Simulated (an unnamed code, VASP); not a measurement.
## Ga2Sb2CO in VASP and in the unnamed code

```xyz
6
Lattice="4.3344 0.0000 0.0000 -2.1672 3.7537 0.0000 0.0000 0.0000 23.6197" Properties=species:S:1:pos:R:3 pbc="T T T"
Sb    0.0000    0.0000    4.0000
Sb    0.0000    2.5025    7.6992
Ga    0.0000    2.5025    4.8848
Ga    2.1672    1.2512    8.4697
O     0.7224    3.7537   11.8697
C     0.7224    3.7537   13.0197
```

Alike in both runs: task single point; functional PBE; dispersion D3(BJ); k mesh 6 × 6 × 1; occupations gaussian, width 0.1 eV; no spin polarisation.

|  | VASP | unnamed code |
| --- | --- | --- |
| version | VASP 6.6.1 | unnamed code |
| potentials or method | VASP PAW PBE potentials, release 64 (Sb, Ga_d, O, C) | scalar-relativistic, plane waves, PAW |
| plane-wave cutoff (eV) | 520 | 420 |
| valence electrons in the cell | 46 | 66 |

The unnamed code gave:

| Item | Value |
| --- | --- |
| gap on the k mesh at the Fermi level (eV) | 0.04 |
| least direct gap on the mesh (eV) | 0.14 |
| rms of the force components (eV/Å) | 0.504 |

Problem. Estimate VASP's values.

Solution. gap on the k mesh at the Fermi level (eV): 0.04; least direct gap on the mesh (eV): 0.14; rms of the force components (eV/Å): 0.235.

One of these differences is far larger than is usual between the two programs; its cause wasn't traced. VASP's potentials hold 46 valence electrons a cell and the unnamed code's 66, so a difference there can come from the potentials and not from the codes.

Neither program's run includes spin-orbit coupling. Noted on VASP's run: the standard files for N, O and F lose accuracy on very short bonds.

Cost of the runs:

|  | VASP | unnamed code |
| --- | --- | --- |
| wall time | not given | 36 s |
| run on | 1 core | 1 thread |
| processor | Intel Xeon 6975P-C (Granite Rapids) | Arm Neoverse V1 |
| launch command | `mpirun -np 1 vasp_std > vasp.out` | `dft run input.yaml --threads 1 --pin off --max-ram 3072MiB --backend cpu --events-out ev --progress --plain --runs-dir out` |

Each run was timed once on a shared host, so it is rough. A run may also have computed things that aren't shown. The unnamed code was a development build. These times show the scale of the cost.
